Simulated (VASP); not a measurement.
# Fe (Fd-3m) in VASP: a series of runs, part 2 of 2

VASP 6.6.1. The steps go on from the part before.

**6. Single point, PBE, collinear spin, ferromagnetic start (12.73 Å³/atom)**

This run uses another cell than the first one, of 12.73 Å³/atom.

Input file INCAR:

```
PREC = Accurate ; ENCUT = 690
EDIFF = 1E-6 ; ISMEAR = -1
SIGMA = 0.05 ; LREAL = False
LASPH = True ; NELM = 200
ALGO = Normal ; ISIF = 2
LWAVE = False ; LCHARG = False
ISPIN = 2 ; MAGMOM = 2.5 2.5
LORBIT = 11 ; LMAXMIX = 4
GGA = PE ; NBANDS = 27
GGA_COMPAT = False
```

Input file KPOINTS:

```
regular mesh
0
Gamma
  13 13 13
```

Input file POSCAR:

```
Fe
1.0
    0.0000000000      2.3350224053      2.3350224053
    2.3350224053      0.0000000000      2.3350224053
    2.3350224053      2.3350224053      0.0000000000
Fe
2
Direct
    0.1250000000      0.1250000000      0.1250000000
    0.8750000000      0.8750000000      0.8750000000
```

Potentials or basis: VASP PAW PBE potentials, release 64 (Fe_sv).

Command:

```console
> cat potpaw_PBE.64/Fe_sv/POTCAR > POTCAR
> mpirun -np 1 vasp_std > vasp.out
```

OUTCAR:

```text
PREC = Accurate
   ENCUT = 690
   EDIFF = 1E-6
   ISMEAR = -1
   LREAL = False
   LASPH = True
   NELM = 200
   ISIF = 2
   ISPIN = 2
   LORBIT = 11
   GGA = PE

 ion  position               nearest neighbor table
   1  0.125  0.125  0.125-   2 2.02   2 2.02   2 2.02   2 2.02
   2  0.875  0.875  0.875-   1 2.02   1 2.02   1 2.02   1 2.02

  LATTYP: Found a face centered cubic cell.
 ALAT       =     4.6700448106

  Lattice vectors:

 A1 = (   0.0000000000,   2.3350224053,   2.3350224053)
[... 1657 lines left out ...]
  in kB      251.2804958    251.2804958    251.2804958      0.0000000      0.0000000     -0.0000000
  external PRESSURE =     251.2804958 kB  Pullay stress =       0.0000000 kB

 VOLUME and BASIS-vectors are now :
 -----------------------------------------------------------------------------
  energy-cutoff  :      690.00
  volume of cell :       25.46
      direct lattice vectors                 reciprocal lattice vectors
     0.000000000  2.335022405  2.335022405    -0.214130708  0.214130708  0.214130708
     2.335022405  0.000000000  2.335022405     0.214130708 -0.214130708  0.214130708
     2.335022405  2.335022405  0.000000000     0.214130708  0.214130708 -0.214130708

 POSITION                                       TOTAL-FORCE (eV/Angst)
 -----------------------------------------------------------------------------------
      0.58376      0.58376      0.58376         0.000000     -0.000000     -0.000000
      4.08629      4.08629      4.08629        -0.000000      0.000000      0.000000
 -----------------------------------------------------------------------------------
    total drift:                                0.000000      0.000000     -0.000000

  FREE ENERGIE OF THE ION-ELECTRON SYSTEM (eV)
  ---------------------------------------------------
  free  energy   TOTEN  =       -13.9110928297 eV

  energy  without entropy=      -13.8942344988  energy(sigma->0) =      -13.90266366

 total charge

# of ion       s       p       d       tot
------------------------------------------
    1        2.260   6.035   5.729  14.024
    2        2.260   6.035   5.729  14.024
--------------------------------------------------
tot          4.519  12.069  11.459  28.048

 magnetization (x)

# of ion       s       p       d       tot
------------------------------------------
    1       -0.000  -0.000   0.000   0.000
    2       -0.000  -0.000   0.000   0.000
--------------------------------------------------
tot         -0.000  -0.000   0.000   0.000
```

OSZICAR:

```text
N       E                     dE             d eps       ncg     rms          rms(c)
DAV:   1     0.762369865455E+03    0.76237E+03   -0.22501E+04  9088   0.228E+03
DAV:   2     0.409159493788E+02   -0.72145E+03   -0.69200E+03  9087   0.722E+02
DAV:   3    -0.117736101381E+02   -0.52690E+02   -0.51496E+02  9762   0.250E+02
DAV:   4    -0.135644604514E+02   -0.17909E+01   -0.17897E+01 10831   0.573E+01
DAV:   5    -0.136492058772E+02   -0.84745E-01   -0.84742E-01 10733   0.120E+01    0.215E+01
DAV:   6    -0.139870552053E+02   -0.33785E+00   -0.69383E+00 10800   0.490E+01    0.631E+00
DAV:   7    -0.138918354523E+02    0.95220E-01   -0.10420E+00 10852   0.213E+01    0.282E+00
DAV:   8    -0.139080093052E+02   -0.16174E-01   -0.28455E-02 11332   0.247E+00    0.119E+00
DAV:   9    -0.139108947306E+02   -0.28854E-02   -0.76615E-03 13043   0.108E+00    0.567E-01
DAV:  10    -0.139108120407E+02    0.82690E-04   -0.15332E-03 12364   0.535E-01    0.187E-01
DAV:  11    -0.139110760983E+02   -0.26406E-03   -0.25875E-04 11937   0.278E-01    0.298E-02
DAV:  12    -0.139110924952E+02   -0.16397E-04   -0.28379E-05 10566   0.588E-02    0.861E-03
DAV:  13    -0.139110928297E+02   -0.33447E-06   -0.24746E-06  8548   0.201E-02
   1 F= -.13911093E+02 E0= -.13902664E+02  d E =-.168583E-01  mag=     0.0002
```

Wall time 97 s (1 thread of Intel Xeon Platinum 8488C (Sapphire Rapids), shared host); peak memory 0.24 GiB.

What came out:

```yaml
Free_energy: -13.9111 eV
Pressure: 25.1 GPa
Band_gap_on_the_k_mesh: zero (filled and empty bands overlap)
Net_moment: 0.00 μB per cell
Valence_electrons_inside_the_program's_atomic_spheres: Fe 14.02
```

Levels at points of the mesh, in eV from the Fermi level:
Spin up:
```
           k point  band 13  band 14  band 15  band 16  band 17  band 18  band 19  band 20
(0.00, 0.00, 0.00)    -2.81    -2.81    -0.45    -0.45    -0.45     1.52     1.52    15.50
```
Spin down:
```csv
k point,band 13,band 14,band 15,band 16,band 17,band 18,band 19,band 20
"(0.00, 0.00, 0.00)",-2.81,-2.81,-0.45,-0.45,-0.45,1.52,1.52,15.50
```

Caveat: the cell stands under pressure; the moments typed at the start vanished in this run.

**7. Single point, PBE, collinear spin, antiferromagnetic start (12.73 Å³/atom)**

This run uses another cell than the first one, of 12.73 Å³/atom.

Input file INCAR:

```
  ALGO = Normal
  EDIFF = 1E-6
  ENCUT = 690
  GGA = PE
  GGA_COMPAT = F
  ISIF = 2
  ISMEAR = -1
  ISPIN = 2
  LASPH = T
  LCHARG = F
  LMAXMIX = 4
  LORBIT = 11
  LREAL = F
  LWAVE = F
  MAGMOM = 2.5 -2.5
  NBANDS = 27
  NELM = 200
  PREC = Accurate
  SIGMA = 0.05
```

Input file KPOINTS:

```
k-points
0
Gamma
  13 13 13
```

Input file POSCAR:

```
Fe
1.0
    0.0000000000      2.3350221640      2.3350221640
    2.3350221640      0.0000000000      2.3350221640
    2.3350221640      2.3350221640      0.0000000000
Fe
2
Direct
    0.1250000000      0.1250000000      0.1250000000
    0.8750000000      0.8750000000      0.8750000000
```

Command:

```console
> cat potpaw_PBE.64/Fe_sv/POTCAR > POTCAR
> mpirun -np 1 vasp_std > vasp.out
```

Wall time 3.6 min (1 thread of Intel Xeon Platinum 8259CL at 2.50GHz (Skylake/Cascade Lake), shared host); peak memory 0.25 GiB.

Results (log left out):

| Property | Result |
| --- | --- |
| Free energy | -13.9111 eV |
| Pressure | 25.2 GPa |
| Band gap on the k mesh | zero (filled and empty bands overlap) |
| Net moment | 0.00 μB per cell |
| Valence electrons inside the program's atomic spheres | Fe 14.02 |

Levels at points of the mesh, in eV from the Fermi level:
Spin up:
```csv
k point,band 14,band 15,band 16,band 17,band 18,band 19
"(0.00, 0.00, 0.00)",-2.81,-0.45,-0.45,-0.45,1.52,1.52
```
Spin down:
| k point | band 14 | band 15 | band 16 | band 17 | band 18 | band 19 |
| --- | --- | --- | --- | --- | --- | --- |
| (0.00, 0.00, 0.00) | -2.81 | -0.45 | -0.45 | -0.45 | 1.52 | 1.52 |

Caveat: the cell stands under pressure; the moments typed at the start vanished in this run.
